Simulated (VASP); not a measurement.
# Al (Im-3m) in VASP: settings compared, part 2 of 2

VASP 6.6.1. Earlier steps stand in the parts before.

## 4. Electric field gradients, PBEsol

This run uses another cell than the first one, of 16.93 Å³/atom.

File INCAR:

```
SYSTEM = Al
PREC     = Accurate       ! precision mode
ENCUT    = 400            ! plane-wave cutoff, eV
EDIFF    = 1E-8           ! SCF threshold, eV
ISMEAR   = -1             ! smearing method
SIGMA    = 0.05           ! smearing width, eV
LREAL    = .False.        ! projectors in reciprocal space
LASPH    = .True.         ! aspherical terms in the spheres
NELM     = 120            ! most SCF steps
ALGO     = Normal         ! electronic algorithm
ISIF     = 2              ! what is computed and relaxed
LWAVE    = .False.        ! write WAVECAR
LCHARG   = .False.        ! write CHGCAR
GGA      = PS             ! functional
LEFG     = .True.       
NBANDS   = 8              ! bands
GGA_COMPAT= .False.
```

File KPOINTS:

```
regular mesh
0
Gamma
  19 19 19
  0 0 0
```

File POSCAR:

```
Al
1.0
   -1.6176214535      1.6176214535      1.6176214535
    1.6176214535     -1.6176214535      1.6176214535
    1.6176214535      1.6176214535     -1.6176214535
Al
1
Direct
    0.0000000000      0.0000000000      0.0000000000
```

Potentials or basis: VASP PAW PBE potentials, release 64 (Al).

The run is started by

```sh
cat potpaw_PBE.64/Al/POTCAR > POTCAR
mpirun -np 1 vasp_std > vasp.out
```

OUTCAR:

```text
SYSTEM = Al
   PREC = Accurate
   ENCUT = 400
   EDIFF = 1E-8
   ISMEAR = -1
   LREAL = .False.
   LASPH = .True.
   NELM = 120
   ISIF = 2
   GGA = PS

 ion  position               nearest neighbor table
   1  0.000  0.000  0.000-

  LATTYP: Found a body centered cubic cell.
 ALAT       =     3.2352429070

  Lattice vectors:

 A1 = (  -1.6176214535,   1.6176214535,   1.6176214535)
 A2 = (   1.6176214535,  -1.6176214535,   1.6176214535)
 A3 = (   1.6176214535,   1.6176214535,  -1.6176214535)

Analysis of symmetry for initial positions (statically):
=====================================================================
 Subroutine PRICEL returns:
 Original cell was already a primitive cell.

 Routine SETGRP: Setting up the symmetry group for a
 body centered cubic supercell.

 Subroutine GETGRP returns: Found 48 space group operations
 (whereof 48 operations were pure point group operations)
 out of a pool of 48 trial point group operations.

The static configuration has the point symmetry O_h .

Analysis of symmetry for dynamics (positions and initial velocities):
=====================================================================
 Subroutine PRICEL returns:
 Original cell was already a primitive cell.

 Routine SETGRP: Setting up the symmetry group for a
 body centered cubic supercell.

 Subroutine GETGRP returns: Found 48 space group operations
 (whereof 48 operations were pure point group operations)
 out of a pool of 48 trial point group operations.

The dynamic configuration has the point symmetry O_h .

 Subroutine INISYM returns: Found 48 space group operations
 (whereof 48 operations are pure point group operations),
 and found     1 'primitive' translations
[... 152 lines left out ...]
      4      20.7742      0.00000
      5      21.9900      0.00000
      6      21.9900      0.00000
      7      21.9900      0.00000
      8      23.7738      0.00000
[... 243 lines left out ...]
 k-point    24 :       0.3158    0.1053    0.0000
  band No.  band energies     occupation
      1       0.7563      2.00000
      2       7.8665      0.07064
      3      13.2820      0.00000
      4      15.9379      0.00000
      5      19.2199      0.00000
      6      21.6105      0.00000
      7      24.8352      0.00000
      8      28.5891      0.00000

 [... further k-points ...]

------------------------ aborting loop because EDIFF is reached ----------------------------------------

  FORCE on cell =-STRESS in cart. coord.  units (eV):
  Direction    XX          YY          ZZ          XY          YZ          ZX
  --------------------------------------------------------------------------------------
  -------------------------------------------------------------------------------------
  Total       -0.1478170     -0.1478170     -0.1478170      0.0000000      0.0000000     -0.0000000
  in kB      -13.9876338    -13.9876338    -13.9876338      0.0000000      0.0000000     -0.0000000
  external PRESSURE =     -13.9876338 kB  Pullay stress =       0.0000000 kB

 VOLUME and BASIS-vectors are now :
 -----------------------------------------------------------------------------
  energy-cutoff  :      400.00
  volume of cell :       16.93
      direct lattice vectors                 reciprocal lattice vectors
    -1.617621453  1.617621453  1.617621453     0.000000000  0.309095802  0.309095802
     1.617621453 -1.617621453  1.617621453     0.309095802  0.000000000  0.309095802
     1.617621453  1.617621453 -1.617621453     0.309095802  0.309095802  0.000000000

 POSITION                                       TOTAL-FORCE (eV/Angst)
 -----------------------------------------------------------------------------------
      0.00000      0.00000      0.00000        -0.000000     -0.000000      0.000000
 -----------------------------------------------------------------------------------
    total drift:                                0.000000     -0.000000      0.000000

  FREE ENERGIE OF THE ION-ELECTRON SYSTEM (eV)
  ---------------------------------------------------
  free  energy   TOTEN  =        -3.9945473689 eV

  energy  without entropy=       -3.9910487325  energy(sigma->0) =       -3.99279805

 Electric field gradients (V/A^2)
---------------------------------------------------------------------
 ion       V_xx      V_yy      V_zz      V_xy      V_xz      V_yz
---------------------------------------------------------------------
   1      -0.000    -0.000     0.000    -0.000    -0.000    -0.000
---------------------------------------------------------------------

 Electric field gradients after diagonalization (V/A^2)
 (convention: |V_zz| > |V_xx| > |V_yy|)
----------------------------------------------------------------------
 ion       V_xx      V_yy      V_zz     asymmetry (V_yy - V_xx)/ V_zz
----------------------------------------------------------------------
   1       0.000     0.000    -0.000       0.000
----------------------------------------------------------------------

           NMR quadrupolar parameters

 Cq : quadrupolar parameter    Cq=e*Q*V_zz/h
 eta: asymmetry parameters     (V_yy - V_xx)/ V_zz
 Q  : nuclear electric quadrupole moment in mb (millibarn)
----------------------------------------------------------------------
 ion       Cq(MHz)       eta       Q (mb)
----------------------------------------------------------------------
   1      -0.000       0.000       1.000
----------------------------------------------------------------------
```

Wall time 17 s (1 thread of Intel Xeon 8259CL, shared host); peak memory 0.12 GiB.

What came out:

| Quantity | Value |
| --- | --- |
| Free energy | -3.9945 eV |
| Pressure | -1.4 GPa |
| Band gap on the k mesh | zero (an odd number of electrons rules out a gap without spin polarisation) |
| Largest electric field gradient by atom | under 0.05 V/Å² on every atom |

Levels at points of the mesh, in eV from the Fermi level:
| k point | band 1 | band 2 | band 3 | band 4 | band 5 | band 6 |
| --- | --- | --- | --- | --- | --- | --- |
| (0.00, 0.00, 0.00) | -10.97 | 13.07 | 13.07 | 13.07 | 14.29 | 14.29 |

Caveat: the PAW data sets were made with another functional, which shifts forces and pressure a little.

## 5. Electric field gradients, PBEsol

This run uses another cell than the first one, of 16.93 Å³/atom.

File INCAR:

```
SYSTEM = Al
PREC = Accurate
ENCUT = 400
EDIFF = 1E-8
ISMEAR = 0
SIGMA = 0.15
LREAL = .False.
LASPH = .True.
NELM = 120
ALGO = Normal
ISIF = 2
LWAVE = .False.
LCHARG = .False.
GGA = PS
LEFG = .True.
NBANDS = 8
GGA_COMPAT = .False.
```

KPOINTS is that of step 4.

POSCAR is that of step 4.

Potentials or basis: VASP PAW PBE potentials, release 64 (Al).

The run is started by

```sh
cat potpaw_PBE.64/Al/POTCAR > POTCAR
mpirun -np 1 vasp_std > vasp.out
```

OUTCAR:

```text
SYSTEM = Al
   PREC = Accurate
   ENCUT = 400
   EDIFF = 1E-8
   ISMEAR = 0
   LREAL = .False.
   LASPH = .True.
   NELM = 120
   ISIF = 2
   GGA = PS

 ion  position               nearest neighbor table
   1  0.000  0.000  0.000-

  LATTYP: Found a body centered cubic cell.
 ALAT       =     3.2352429070

  Lattice vectors:

 A1 = (  -1.6176214535,   1.6176214535,   1.6176214535)
[... 471 lines left out ...]
    total drift:                                0.000000      0.000000      0.000000

  FREE ENERGIE OF THE ION-ELECTRON SYSTEM (eV)
  ---------------------------------------------------
  free  energy   TOTEN  =        -3.9951865920 eV

  energy  without entropy=       -3.9904525564  energy(sigma->0) =       -3.99281957

 Electric field gradients (V/A^2)
---------------------------------------------------------------------
 ion       V_xx      V_yy      V_zz      V_xy      V_xz      V_yz
---------------------------------------------------------------------
   1      -0.000    -0.000    -0.000    -0.000    -0.000    -0.000
---------------------------------------------------------------------

 Electric field gradients after diagonalization (V/A^2)
 (convention: |V_zz| > |V_xx| > |V_yy|)
----------------------------------------------------------------------
 ion       V_xx      V_yy      V_zz     asymmetry (V_yy - V_xx)/ V_zz
----------------------------------------------------------------------
   1       0.000     0.000    -0.000       0.000
----------------------------------------------------------------------

           NMR quadrupolar parameters

 Cq : quadrupolar parameter    Cq=e*Q*V_zz/h
 eta: asymmetry parameters     (V_yy - V_xx)/ V_zz
 Q  : nuclear electric quadrupole moment in mb (millibarn)
----------------------------------------------------------------------
 ion       Cq(MHz)       eta       Q (mb)
----------------------------------------------------------------------
   1      -0.000       0.000       1.000
----------------------------------------------------------------------
```

OSZICAR:

```text
N       E                     dE             d eps       ncg     rms          rms(c)
DAV:   1    -0.306464928240E+01   -0.30646E+01   -0.69621E+02  3608   0.153E+02
DAV:   2    -0.401972253035E+01   -0.95507E+00   -0.93642E+00  4944   0.157E+01
DAV:   3    -0.402392028949E+01   -0.41978E-02   -0.41973E-02  4384   0.112E+00
DAV:   4    -0.402393031982E+01   -0.10030E-04   -0.10031E-04  5248   0.490E-02
DAV:   5    -0.402393034642E+01   -0.26592E-07   -0.26008E-07  4328   0.157E-03    0.130E+00
DAV:   6    -0.400657161458E+01    0.17359E-01   -0.28153E-03  3872   0.209E-01    0.732E-01
DAV:   7    -0.399520303293E+01    0.11369E-01   -0.74735E-03  3984   0.328E-01    0.156E-01
DAV:   8    -0.399518765345E+01    0.15379E-04   -0.30671E-05  4840   0.369E-02    0.626E-03
DAV:   9    -0.399518699719E+01    0.65626E-06   -0.39294E-07  4432   0.282E-03    0.101E-03
DAV:  10    -0.399518659176E+01    0.40543E-06   -0.79951E-09  5016   0.521E-04    0.476E-04
DAV:  11    -0.399518659196E+01   -0.20520E-09   -0.50240E-11  2952   0.458E-05
   1 F= -.39951866E+01 E0= -.39928196E+01  d E =-.473404E-02
```

stdout:

```text
POSCAR found type information on POSCAR Al
 POSCAR found :  1 types and       1 ions
 scaLAPACK will be used
 -----------------------------------------------------------------------------
|                                                                             |
|                                                                             |
|     You enforced a specific xc type in the INCAR file but a different       |
|     I HOPE YOU KNOW WHAT YOU ARE DOING!                                     |
|                                                                             |
 -----------------------------------------------------------------------------

 LDA part: xc-table for (Slater+PW92), standard interpolation
 POSCAR, INCAR and KPOINTS ok, starting setup
 FFT: planning ... GRIDC
 FFT: planning ... GRID_SOFT
 FFT: planning ... GRID
 WAVECAR not read
 entering main loop
ion   1
```

It took 15 s on 1 thread of Intel Xeon 8259CL, shared host; peak memory 0.12 GiB.

What came out:

- Free energy: -3.9952 eV
- Pressure: -1.4 GPa
- Band gap on the k mesh: zero (an odd number of electrons rules out a gap without spin polarisation)
- Largest electric field gradient by atom: under 0.05 V/Å² on every atom

Caveat: the PAW data sets were made with another functional, which shifts forces and pressure a little.

## 6. Electric field gradients, PBEsol (17.61 Å³/atom)

This run uses another cell than the first one, of 17.61 Å³/atom.

File INCAR:

```
SYSTEM = Al
PREC = Accurate
ENCUT = 400
EDIFF = 1E-8
ISMEAR = -1
SIGMA = 0.05
LREAL = .FALSE.
LASPH = .TRUE.
NELM = 120
ALGO = Normal
ISIF = 2
LWAVE = .FALSE.
LCHARG = .FALSE.
GGA = PS
LEFG = .TRUE.
NBANDS = 8
GGA_COMPAT = .FALSE.
```

File KPOINTS:

```
regular mesh
0
G
  19 19 19
  0 0 0
```

File POSCAR:

```
Al
1.0
   -1.6389083874      1.6389083874      1.6389083874
    1.6389083874     -1.6389083874      1.6389083874
    1.6389083874      1.6389083874     -1.6389083874
Al
1
Direct
    0.0000000000      0.0000000000      0.0000000000
```

Potentials or basis: VASP PAW PBE potentials, release 64 (Al).

The run is started by

```sh
cat potpaw_PBE.64/Al/POTCAR > POTCAR
mpirun -np 1 vasp_std > vasp.out
```

OUTCAR:

```text
SYSTEM = Al
   PREC = Accurate
   ENCUT = 400
   EDIFF = 1E-8
   ISMEAR = -1
   LREAL = .FALSE.
   LASPH = .TRUE.
   NELM = 120
   ISIF = 2
   GGA = PS

 ion  position               nearest neighbor table
   1  0.000  0.000  0.000-

  LATTYP: Found a body centered cubic cell.
 ALAT       =     3.2778167748

  Lattice vectors:

 A1 = (  -1.6389083874,   1.6389083874,   1.6389083874)
 A2 = (   1.6389083874,  -1.6389083874,   1.6389083874)
 A3 = (   1.6389083874,   1.6389083874,  -1.6389083874)

[... 467 lines left out ...]
    total drift:                                0.000000     -0.000000     -0.000000

  FREE ENERGIE OF THE ION-ELECTRON SYSTEM (eV)
  ---------------------------------------------------
  free  energy   TOTEN  =        -3.9833826721 eV

  energy  without entropy=       -3.9798725363  energy(sigma->0) =       -3.98162760

 Electric field gradients (V/A^2)
---------------------------------------------------------------------
 ion       V_xx      V_yy      V_zz      V_xy      V_xz      V_yz
---------------------------------------------------------------------
   1       0.000    -0.000    -0.000     0.000     0.000     0.000
---------------------------------------------------------------------

 Electric field gradients after diagonalization (V/A^2)
 (convention: |V_zz| > |V_xx| > |V_yy|)
----------------------------------------------------------------------
 ion       V_xx      V_yy      V_zz     asymmetry (V_yy - V_xx)/ V_zz
----------------------------------------------------------------------
   1      -0.000    -0.000     0.000       0.000
----------------------------------------------------------------------

           NMR quadrupolar parameters

 Cq : quadrupolar parameter    Cq=e*Q*V_zz/h
 eta: asymmetry parameters     (V_yy - V_xx)/ V_zz
 Q  : nuclear electric quadrupole moment in mb (millibarn)
----------------------------------------------------------------------
 ion       Cq(MHz)       eta       Q (mb)
----------------------------------------------------------------------
   1       0.000       0.000       1.000
----------------------------------------------------------------------
```

OSZICAR:

```text
N       E                     dE             d eps       ncg     rms          rms(c)
DAV:   1    -0.302616118983E+01   -0.30262E+01   -0.74013E+02  3648   0.157E+02
DAV:   2    -0.400720263108E+01   -0.98104E+00   -0.93712E+00  5168   0.154E+01
DAV:   3    -0.401133680244E+01   -0.41342E-02   -0.41333E-02  4152   0.107E+00
DAV:   4    -0.401134662429E+01   -0.98219E-05   -0.98212E-05  5296   0.490E-02
DAV:   5    -0.401134665112E+01   -0.26831E-07   -0.27556E-07  4240   0.167E-03    0.123E+00
DAV:   6    -0.399444703383E+01    0.16900E-01   -0.29934E-03  3912   0.215E-01    0.698E-01
DAV:   7    -0.398339872310E+01    0.11048E-01   -0.79231E-03  3976   0.337E-01    0.147E-01
DAV:   8    -0.398338372311E+01    0.15000E-04   -0.30500E-05  4792   0.369E-02    0.360E-03
DAV:   9    -0.398338315214E+01    0.57098E-06   -0.44665E-07  4512   0.283E-03    0.106E-03
DAV:  10    -0.398338267978E+01    0.47236E-06   -0.92440E-09  4960   0.558E-04    0.218E-04
DAV:  11    -0.398338267214E+01    0.76394E-08   -0.61032E-11  2960   0.503E-05
   1 F= -.39833827E+01 E0= -.39816276E+01  d E =-.351014E-02
```

stdout:

```text
POSCAR found type information on POSCAR Al
 POSCAR found :  1 types and       1 ions
 scaLAPACK will be used
 -----------------------------------------------------------------------------
|                                                                             |
|                                                                             |
|     You enforced a specific xc type in the INCAR file but a different       |
|     I HOPE YOU KNOW WHAT YOU ARE DOING!                                     |
|                                                                             |
 -----------------------------------------------------------------------------

 LDA part: xc-table for (Slater+PW92), standard interpolation
 POSCAR, INCAR and KPOINTS ok, starting setup
 FFT: planning ... GRIDC
 FFT: planning ... GRID_SOFT
 FFT: planning ... GRID
 WAVECAR not read
 entering main loop
ion   1
```

Wall time 18 s (1 thread of Intel Xeon 8259CL, shared host); peak memory 0.13 GiB.

Results:

| Item | Value |
| --- | --- |
| Free energy | -3.9834 eV |
| Pressure | -3.8 GPa |
| Band gap on the k mesh | zero (an odd number of electrons rules out a gap without spin polarisation) |
| Largest electric field gradient by atom | under 0.05 V/Å² on every atom |

Caveat: the cell stands under tension; the PAW data sets were made with another functional, which shifts forces and pressure a little.

## 7. The runs side by side

| level | potentials or basis | cell | smearing | gap on the mesh (eV) | pressure (GPa) |
| --- | --- | --- | --- | --- | --- |
| LDA | VASP PAW LDA potentials, release 64 (Al) | a = 2.764 Å, angles 109.5°, 1 atom | fermi-dirac 0.05 eV | none | -0.1 |
| LDA | VASP PAW LDA potentials, release 64 (Al) | a = 2.802 Å, angles 109.5°, 1 atom | fermi-dirac 0.05 eV | none | -2.9 |
| PBEsol | VASP PAW PBE potentials, release 64 (Al) | a = 2.802 Å, angles 109.5°, 1 atom | fermi-dirac 0.05 eV | none | -1.4 |
| PBEsol | VASP PAW PBE potentials, release 64 (Al) | a = 2.802 Å, angles 109.5°, 1 atom | gaussian 0.15 eV | none | -1.4 |
| PBEsol | VASP PAW PBE potentials, release 64 (Al) | a = 2.839 Å, angles 109.5°, 1 atom | fermi-dirac 0.05 eV | none | -3.8 |

Alike in all rows: task electric field gradients; no spin polarisation; k mesh 19 × 19 × 19; cutoff (eV) 400.

Caveats: the PAW data sets were made with another functional, which shifts forces and pressure a little (at least some runs); the cell stands under tension (at least some runs).

Absolute energies hang on the potentials; compare differences alone.
